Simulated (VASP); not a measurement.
# MnAs (P6_3/mmc) in VASP: further runs

MnAs is run at these levels: PBE; tasks: single point.

Program: VASP 6.6.1. These are calculated values, not measurements. Logs are shortened: lines on timing, memory, paths and dates and some standing lists are left out, and cuts for length are marked.

### 1 The cell of the first run

It takes space group P6_3/mmc (No. 194, hexagonal). Conventional cell: a = 3.502 Å, b = 3.502 Å, c = 5.278 Å, α = 90.00°, β = 90.00°, γ = 120.00°. Mn (site symmetry -3m) has 6 As at 2.41 Å and 2 Mn at 2.64 Å within 3.2 Å. As (site symmetry -6m2) has 6 Mn at 2.41 Å and 12 As at 3.32 to 3.50 Å within 3.6 Å.

### 2 Single point, PBE, collinear spin (14.01 Å³/atom)

File INCAR:

```
SYSTEM = MnAs
PREC     = Accurate       ! precision mode
ENCUT    = 520            ! plane-wave cutoff, eV
EDIFF    = 1E-6           ! SCF threshold, eV
ISMEAR   = 0              ! smearing method
SIGMA    = 0.1            ! smearing width, eV
LREAL    = .FALSE.        ! projectors in reciprocal space
LASPH    = .TRUE.         ! aspherical terms in the spheres
NELM     = 150            ! most SCF steps
ALGO     = Normal         ! electronic algorithm
ISIF     = 2              ! what is computed and relaxed
LWAVE    = .FALSE.        ! write WAVECAR
LCHARG   = .FALSE.        ! write CHGCAR
ISPIN    = 2              ! spin polarisation
MAGMOM   = 3.14 3.14 -0.12 -0.12 ! initial moments
LORBIT   = 11             ! projections on sites
LMAXMIX  = 4              ! l up to which the mixer works
GGA      = PE             ! functional
NBANDS   = 30             ! bands
```

File KPOINTS:

```
regular mesh
0
G
  12 12 8
  0 0 0
```

File POSCAR:

```
MnAs
1.0
    3.5016965535      0.0000000000      0.0000000000
   -1.7508482767      3.0325581717      0.0000000000
    0.0000000000      0.0000000000      5.2784330591
Mn As
2 2
Direct
    0.0000000000      0.0000000000      0.0000000000
    0.0000000000      0.0000000000      0.5000000000
    0.3333333333      0.6666666667      0.2500000000
    0.6666666667      0.3333333333      0.7500000000
```

Potentials or basis: VASP PAW PBE potentials, release 64 (Mn_pv, As).

Launch:

```sh
$ cat potpaw_PBE.64/Mn_pv/POTCAR potpaw_PBE.64/As/POTCAR > POTCAR
$ mpirun -np 1 vasp_std > vasp.out
```

OUTCAR:

```text
SYSTEM = MnAs
   PREC = Accurate
   ENCUT = 520
   EDIFF = 1E-6
   ISMEAR = 0
   LREAL = .FALSE.
   LASPH = .TRUE.
   NELM = 150
   ISIF = 2
   ISPIN = 2
   LORBIT = 11
   GGA = PE

 ion  position               nearest neighbor table
   1  0.000  0.000  0.000-   3 2.41   4 2.41   3 2.41   4 2.41   4 2.41   3 2.41   2 2.64   2 2.64

   2  0.000  0.000  0.500-   3 2.41   4 2.41   3 2.41   4 2.41   4 2.41   3 2.41   1 2.64   1 2.64

   3  0.333  0.667  0.250-   1 2.41   2 2.41   1 2.41   2 2.41   1 2.41   2 2.41
   4  0.667  0.333  0.750-   1 2.41   2 2.41   1 2.41   2 2.41   1 2.41   2 2.41

  LATTYP: Found a hexagonal cell.
 ALAT       =     3.5016965535
 C/A-ratio  =     1.5073930532

  Lattice vectors:

 A1 = (   3.5016965535,   0.0000000000,   0.0000000000)
 A2 = (  -1.7508482767,   3.0325581717,   0.0000000000)
 A3 = (   0.0000000000,   0.0000000000,   5.2784330591)

Analysis of symmetry for initial positions (statically):
=====================================================================
 Subroutine PRICEL returns:
 Original cell was already a primitive cell.

 Routine SETGRP: Setting up the symmetry group for a
 hexagonal supercell.

 Subroutine GETGRP returns: Found 24 space group operations
 (whereof 12 operations were pure point group operations)
 out of a pool of 24 trial point group operations.

The static configuration has the point symmetry D_3d.
 The point group associated with its full space group is D_6h.

Analysis of symmetry for dynamics (positions and initial velocities):
=====================================================================
 Subroutine PRICEL returns:
 Original cell was already a primitive cell.

 Routine SETGRP: Setting up the symmetry group for a
 hexagonal supercell.

 Subroutine GETGRP returns: Found 24 space group operations
 (whereof 12 operations were pure point group operations)
 out of a pool of 24 trial point group operations.

The dynamic configuration has the point symmetry D_3d.
 The point group associated with its full space group is D_6h.

Analysis of structural, dynamic, and magnetic symmetry:
=====================================================================
 Subroutine PRICEL returns:
 Original cell was already a primitive cell.

 Routine SETGRP: Setting up the symmetry group for a
 hexagonal supercell.

 Subroutine GETGRP returns: Found 24 space group operations
 (whereof 12 operations were pure point group operations)
 out of a pool of 24 trial point group operations.

The overall configuration has the point symmetry D_3d.
 The point group associated with its full space group is D_6h.

 Subroutine INISYM returns: Found 24 space group operations
[... 131 lines left out ...]
   LRPA    =     F    only Hartree local field effects (RPA)
 spin polarized calculation
 Gauss-broadening in eV      SIGMA  =   0.10
  energy-cutoff  :      520.00
  volume of cell :       56.05
 maximum number of plane-waves:      1556
 NGX is ok and might be reduce to    28

 number of electron      35.9999971 magnetization       4.3981608

 Free energy of the ion-electron system (eV)
  ---------------------------------------------------
  ext. energy  EPLUGINS =         0.00000000
  ---------------------------------------------------
  free energy    TOTEN  =       -27.99856012 eV

  energy without entropy =      -27.98402391  energy(sigma->0) =      -27.99129201

 E-fermi :   8.9168     XC(G=0): -12.1386

 val. band max:        8.9153534620   @ k =   0.1667   0.1667   0.5000
 cond. band min:       8.9197117202   @ k =   0.1667   0.1667   0.0000
 fundamental gap:      0.0043582582
 Fermi energy:         8.9168254590

 spin component 1

 k-point     1 :       0.0000    0.0000    0.0000
  band No.  band energies     occupation
      1     -40.4292      1.00000
      2     -40.4292      1.00000
      3     -40.4055      1.00000
      4     -40.4055      1.00000
      5     -40.3587      1.00000
      6     -40.1348      1.00000
[... 781 lines left out ...]
     29      19.9406      0.00000
     30      20.0306      0.00000

 [... further k-points ...]

 spin component 2

 k-point     1 :       0.0000    0.0000    0.0000
  band No.  band energies     occupation
      1     -38.1646      1.00000
      2     -37.9945      1.00000
      3     -37.9945      1.00000
      4     -37.9676      1.00000
      5     -37.9676      1.00000
      6     -37.9165      1.00000
[... 781 lines left out ...]
     29      20.0703      0.00000
     30      20.4109      0.00000

 [... further k-points ...]

------------------------ aborting loop because EDIFF is reached ----------------------------------------

  FORCE on cell =-STRESS in cart. coord.  units (eV):
  Direction    XX          YY          ZZ          XY          YZ          ZX
  --------------------------------------------------------------------------------------
  -------------------------------------------------------------------------------------
  Total        4.5838092      4.5838092      4.6368194      0.0000000      0.0000000      0.0000000
  in kB      131.0220667    131.0220667    132.5372943      0.0000000      0.0000000      0.0000000
  external PRESSURE =     131.5271426 kB  Pullay stress =       0.0000000 kB

 VOLUME and BASIS-vectors are now :
 -----------------------------------------------------------------------------
  energy-cutoff  :      520.00
  volume of cell :       56.05
      direct lattice vectors                 reciprocal lattice vectors
     3.501696553  0.000000000  0.000000000     0.285575859  0.164877299  0.000000000
    -1.750848277  3.032558172  0.000000000     0.000000000  0.329754598  0.000000000
     0.000000000  0.000000000  5.278433059     0.000000000  0.000000000  0.189450162

 POSITION                                       TOTAL-FORCE (eV/Angst)
 -----------------------------------------------------------------------------------
      0.00000      0.00000      0.00000        -0.000000     -0.000000     -0.000000
      0.00000      0.00000      2.63922        -0.000000     -0.000000     -0.000000
     -0.00000      2.02171      1.31961        -0.000000      0.000000     -0.000000
      1.75085      1.01085      3.95882         0.000000     -0.000000      0.000000
 -----------------------------------------------------------------------------------
    total drift:                               -0.000000      0.000000     -0.000000

  FREE ENERGIE OF THE ION-ELECTRON SYSTEM (eV)
  ---------------------------------------------------
  free  energy   TOTEN  =       -27.9985601153 eV

  energy  without entropy=      -27.9840239143  energy(sigma->0) =      -27.99129201

 total charge

# of ion       s       p       d       tot
------------------------------------------
    1        0.323   6.330   5.255  11.907
    2        0.323   6.330   5.255  11.907
    3        1.207   1.596   0.092   2.895
    4        1.207   1.596   0.092   2.895
--------------------------------------------------
tot          3.059  15.851  10.695  29.605

 magnetization (x)

# of ion       s       p       d       tot
------------------------------------------
    1        0.026   0.023   2.206   2.254
    2        0.026   0.023   2.206   2.254
    3       -0.006  -0.085   0.005  -0.086
    4       -0.006  -0.085   0.005  -0.086
--------------------------------------------------
tot          0.040  -0.125   4.421   4.336
```

It took 2.3 min on 1 thread of Intel Xeon 6975P-C (Granite Rapids), shared host; peak memory 0.37 GiB.

Results:

* Free energy: -27.9986 eV
* Pressure: 13.2 GPa
* Net moment: 4.40 μB per cell
* Site moments: Mn +2.25; As -0.09 μB
* Valence electrons inside the program's atomic spheres: Mn 11.91; As 2.90

Levels at points of the mesh, in eV from the Fermi level:
Spin up:
```csv
k point,band 16,band 17,band 18,band 19,band 20,band 21,band 22,band 23,band 24,band 25
"(0.00, 0.00, 0.00)",-2.44,-1.20,-1.20,0.62,0.91,0.91,2.21,4.10,4.10,4.26
"(0.50, 0.00, 0.00)",-1.94,-1.68,-1.66,-1.61,-1.25,-1.00,0.67,2.23,4.50,5.61
"(0.00, 0.00, 0.50)",-2.26,-2.26,-2.26,-0.29,-0.29,3.03,3.03,3.03,3.03,6.43
"(0.50, 0.00, 0.50)",-2.29,-1.77,-1.77,-1.41,-1.41,1.09,1.09,2.57,2.57,5.14
```
Spin down:
| k point | band 13 | band 14 | band 15 | band 16 | band 17 | band 18 | band 19 | band 20 |
| --- | --- | --- | --- | --- | --- | --- | --- | --- |
| (0.00, 0.00, 0.00) | -0.90 | -0.90 | -0.55 | -0.55 | 0.91 | 0.91 | 0.99 | 0.99 |
| (0.50, 0.00, 0.00) | -3.54 | -2.33 | -2.25 | 0.29 | 0.35 | 0.39 | 0.40 | 1.12 |
| (0.00, 0.00, 0.50) | -2.66 | -2.66 | -0.18 | -0.18 | -0.18 | -0.18 | 0.79 | 0.79 |
| (0.50, 0.00, 0.50) | -2.82 | -2.82 | -0.65 | -0.65 | 0.57 | 0.57 | 0.72 | 0.72 |

Caveat: the cell stands under pressure.

### 3 Single point, PBE, collinear spin (14.49 Å³/atom)

This run uses another cell than the first one, of 14.49 Å³/atom.

File INCAR:

```
  ALGO = Normal
  EDIFF = 1E-6
  ENCUT = 520
  GGA = PE
  ISIF = 2
  ISMEAR = 0
  ISPIN = 2
  LASPH = T
  LCHARG = F
  LMAXMIX = 4
  LORBIT = 11
  LREAL = F
  LWAVE = F
  MAGMOM = 3.14 3.14 -0.12 -0.12
  NBANDS = 30
  NELM = 150
  PREC = Accurate
  SIGMA = 0.1
```

File KPOINTS:

```
k-points
0
Gamma
  12 12 8
```

File POSCAR:

```
MnAs
1.0
    3.5425208289      0.0000000000      0.0000000000
   -1.7712604144      3.0679130312      0.0000000000
    0.0000000000      0.0000000000      5.3332989853
Mn As
2 2
Direct
    0.0000000000      0.0000000000      0.0000000000
    0.0000000000      0.0000000000      0.5000000000
    0.3333333333      0.6666666667      0.2500000000
    0.6666666667      0.3333333333      0.7500000000
```

Potentials or basis: VASP PAW PBE potentials, release 64 (Mn_pv, As).

Launch:

```sh
$ cat potpaw_PBE.64/Mn_pv/POTCAR potpaw_PBE.64/As/POTCAR > POTCAR
$ mpirun -np 1 vasp_std > vasp.out
```

OUTCAR:

```text
EDIFF = 1E-6
   ENCUT = 520
   GGA = PE
   ISIF = 2
   ISMEAR = 0
   ISPIN = 2
   LASPH = T
   LORBIT = 11
   LREAL = F
   NELM = 150
   PREC = Accurate

 ion  position               nearest neighbor table
   1  0.000  0.000  0.000-   3 2.44   4 2.44   3 2.44   4 2.44   4 2.44   3 2.44   2 2.67   2 2.67

   2  0.000  0.000  0.500-   3 2.44   4 2.44   3 2.44   4 2.44   4 2.44   3 2.44   1 2.67   1 2.67

   3  0.333  0.667  0.250-   1 2.44   2 2.44   1 2.44   2 2.44   1 2.44   2 2.44
   4  0.667  0.333  0.750-   1 2.44   2 2.44   1 2.44   2 2.44   1 2.44   2 2.44

  LATTYP: Found a hexagonal cell.
 ALAT       =     3.5425208289
 C/A-ratio  =     1.5055095631

  Lattice vectors:

 A1 = (   3.5425208289,   0.0000000000,   0.0000000000)
 A2 = (  -1.7712604144,   3.0679130312,   0.0000000000)
 A3 = (   0.0000000000,   0.0000000000,   5.3332989853)
[... 1792 lines left out ...]
     30      19.7567      0.00000

 [... further k-points ...]

------------------------ aborting loop because EDIFF is reached ----------------------------------------

  FORCE on cell =-STRESS in cart. coord.  units (eV):
  Direction    XX          YY          ZZ          XY          YZ          ZX
  --------------------------------------------------------------------------------------
  -------------------------------------------------------------------------------------
  Total        3.2583505      3.2583505      3.2326465      0.0000000      0.0000000     -0.0000000
  in kB       90.0651958     90.0651958     89.3547019      0.0000000      0.0000000     -0.0000000
  external PRESSURE =      89.8283645 kB  Pullay stress =       0.0000000 kB

 VOLUME and BASIS-vectors are now :
 -----------------------------------------------------------------------------
  energy-cutoff  :      520.00
  volume of cell :       57.96
      direct lattice vectors                 reciprocal lattice vectors
     3.542520829  0.000000000  0.000000000     0.282284861  0.162977241  0.000000000
    -1.771260414  3.067913031  0.000000000     0.000000000  0.325954481  0.000000000
     0.000000000  0.000000000  5.333298985     0.000000000  0.000000000  0.187501208

 POSITION                                       TOTAL-FORCE (eV/Angst)
 -----------------------------------------------------------------------------------
      0.00000      0.00000      0.00000        -0.000000      0.000000     -0.000000
      0.00000      0.00000      2.66665        -0.000000      0.000000     -0.000000
     -0.00000      2.04528      1.33332        -0.000000      0.000000     -0.000000
      1.77126      1.02264      3.99997         0.000000     -0.000000      0.000000
 -----------------------------------------------------------------------------------
    total drift:                               -0.000000      0.000000     -0.000000

  FREE ENERGIE OF THE ION-ELECTRON SYSTEM (eV)
  ---------------------------------------------------
  free  energy   TOTEN  =       -28.1293461741 eV

  energy  without entropy=      -28.1131574483  energy(sigma->0) =      -28.12125181

 total charge

# of ion       s       p       d       tot
------------------------------------------
    1        0.314   6.313   5.213  11.840
    2        0.314   6.313   5.213  11.840
    3        1.209   1.580   0.083   2.872
    4        1.209   1.580   0.083   2.872
--------------------------------------------------
tot          3.045  15.786  10.592  29.423

 magnetization (x)

# of ion       s       p       d       tot
------------------------------------------
    1        0.027   0.024   2.391   2.442
    2        0.027   0.024   2.391   2.442
    3       -0.004  -0.094   0.006  -0.092
    4       -0.004  -0.094   0.006  -0.092
--------------------------------------------------
tot          0.046  -0.140   4.794   4.701
```

Run time: 2.2 min. Hardware: 1 thread of Intel Xeon 6975P-C (Granite Rapids), shared host; peak memory 0.37 GiB.

What came out:

```yaml
Free_energy: -28.1293 eV
Pressure: 9.0 GPa
Net_moment: 4.78 μB per cell
Site_moments: Mn +2.44; As -0.09 μB
Valence_electrons_inside_the_program's_atomic_spheres: Mn 11.84; As 2.87
```

Levels at points of the mesh, in eV from the Fermi level:
Spin up:
```
           k point  band 18  band 19  band 20  band 21  band 22  band 23
(0.00, 0.00, 0.00)    -1.30     0.45     0.82     0.82     2.11     3.85
(0.50, 0.00, 0.00)    -1.77    -1.69    -1.35    -1.11     0.44     2.02
(0.00, 0.00, 0.50)    -2.31    -0.41    -0.41     2.83     2.83     2.83
(0.50, 0.00, 0.50)    -1.87    -1.51    -1.51     0.97     0.97     2.33
```
Spin down:
| k point | band 14 | band 15 | band 16 | band 17 | band 18 | band 19 |
| --- | --- | --- | --- | --- | --- | --- |
| (0.00, 0.00, 0.00) | -0.74 | -0.43 | -0.43 | 0.82 | 0.82 | 1.07 |
| (0.50, 0.00, 0.00) | -2.29 | -2.06 | 0.37 | 0.43 | 0.48 | 0.51 |
| (0.00, 0.00, 0.50) | -2.54 | -0.05 | -0.05 | -0.05 | -0.05 | 0.79 |
| (0.50, 0.00, 0.50) | -2.70 | -0.51 | -0.51 | 0.65 | 0.65 | 0.79 |

Caveat: the cell stands under pressure.

### 4 Single point, PBE, collinear spin (17.52 Å³/atom)

This run uses another cell than the first one, of 17.52 Å³/atom.

File INCAR:

```
SYSTEM = MnAs
PREC = Accurate ; ENCUT = 520
EDIFF = 1E-6 ; ISMEAR = 0
SIGMA = 0.1 ; LREAL = .False.
LASPH = .True. ; NELM = 150
ALGO = Normal ; ISIF = 2
LWAVE = .False. ; LCHARG = .True.
ISPIN = 2 ; MAGMOM = 3.14 3.14 -0.12 -0.12
LORBIT = 11 ; LMAXMIX = 4
GGA = PE ; LELF = .True.
LVHAR = .True. ; NBANDS = 30
```

File KPOINTS:

```
regular mesh
0
Gamma
  12 12 8
  0 0 0
```

File POSCAR:

```
MnAs
1.0
    3.7931511404      0.0000000000      0.0000000000
   -1.8965755702      3.2849652480      0.0000000000
    0.0000000000      0.0000000000      5.6230475122
Mn As
2 2
Direct
    0.0000000000      0.0000000000      0.0000000000
    0.0000000000      0.0000000000      0.5000000000
    0.3333333333      0.6666666667      0.2500000000
    0.6666666667      0.3333333333      0.7500000000
```

Launch:

```sh
$ cat potpaw_PBE.64/Mn_pv/POTCAR potpaw_PBE.64/As/POTCAR > POTCAR
$ mpirun -np 1 vasp_std > vasp.out
```

Run time: 7.4 min. Hardware: 1 thread of Intel Xeon 8481C, shared host; peak memory 0.4 GiB.

Results (log left out):

- Free energy: -28.1829 eV
- Pressure: -4.9 GPa
- Net moment: 6.51 μB per cell
- Site moments: Mn +3.31; As -0.13 μB
- Valence electrons inside the program's atomic spheres: Mn 11.54; As 2.77

Levels at points of the mesh, in eV from the Fermi level:
Spin up:
```csv
k point,band 19,band 20,band 21,band 22,band 23,band 24
"(0.00, 0.00, 0.00)",-0.41,0.41,0.41,1.67,2.60,2.60
"(0.50, 0.00, 0.00)",-2.10,-1.88,-1.68,-0.76,1.04,3.00
"(0.00, 0.00, 0.50)",-1.03,-1.03,1.85,1.85,1.85,1.85
"(0.50, 0.00, 0.50)",-2.02,-2.02,0.36,0.36,1.18,1.18
```
Spin down:
```csv
k point,band 12,band 13,band 14,band 15,band 16,band 17,band 18,band 19
"(0.00, 0.00, 0.00)",-1.08,-0.06,-0.06,0.13,0.13,0.36,0.36,1.43
"(0.50, 0.00, 0.00)",-2.91,-2.60,-2.14,-1.22,0.73,0.76,0.86,0.94
"(0.00, 0.00, 0.50)",-1.98,-1.98,-1.98,0.50,0.50,0.50,0.50,0.70
"(0.50, 0.00, 0.50)",-2.37,-2.12,-2.12,0.10,0.10,0.98,0.98,1.07
```

Caveat: the cell stands under tension.

### 5 Summary

| cell | gap on the mesh (eV) | pressure (GPa) | moment (μB) |
| --- | --- | --- | --- |
| a = 3.502, b = 3.502, c = 5.278 Å, angles 90.0, 90.0, 120.0°, 4 atoms | none | 13.2 | 4.40 |
| a = 3.543, b = 3.543, c = 5.333 Å, angles 90.0, 90.0, 120.0°, 4 atoms | none | 9.0 | 4.78 |
| a = 3.793, b = 3.793, c = 5.623 Å, angles 90.0, 90.0, 120.0°, 4 atoms | none | -4.9 | 6.51 |

Alike in all rows: task single point; level PBE; potentials or basis VASP PAW PBE potentials, release 64 (Mn_pv, As); spin collinear; k mesh 12 × 12 × 8; cutoff (eV) 520; smearing gaussian 0.1 eV.

Caveats: the cell stands under pressure (at least some runs); the cell stands under tension (at least some runs).

Total energies depend on the potentials used, so only differences within one code and one set of settings carry meaning.

The gap in the log of VASP goes by the Fermi energy; the results here count the filled bands.